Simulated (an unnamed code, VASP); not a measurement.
# Co: VASP beside the unnamed code

```
Co
1.0
     1.24679   -2.15953    0.00000
     1.24679    2.15953    0.00000
     0.00000    0.00000    4.03268
Co
2
Cartesian
  1.2468 -1.4397 1.0082
  1.2468 1.4397 3.0245
```

Alike in both runs: functional PBE; k mesh 21 × 21 × 10; occupations gaussian, width 0.1 eV; collinear spin.

The unnamed code relaxed the structure, and its values are those at the end. VASP's run is a single point on that final structure, the one shown.

```csv
,VASP,unnamed code
version,VASP 6.6.1,unnamed code
potentials or method,"VASP PAW PBE potentials, release 64 (Co)","scalar-relativistic, plane waves, PAW"
plane-wave cutoff (eV),520,420
valence electrons in the cell,18,34
```

|  | VASP | unnamed code | unnamed code less VASP |
| --- | --- | --- | --- |
| gap on the k mesh at the Fermi level (eV) | none | none | - |
| pressure (GPa) | -0.7 | 0.0 | +0.74 |
| net moment per atom (μB) | 1.60 | 1.61 | +0.010 |
| size of the moment on the site where the two differ most (μB) | 1.62 | 1.69 | +0.066 |

Site moments also hang on the region over which each program counts them. A gap of «none» marks a metal or a gap that the smearing closes. VASP's potentials hold 18 valence electrons a cell and the unnamed code's 34, so a difference there can come from the potentials and not from the codes.
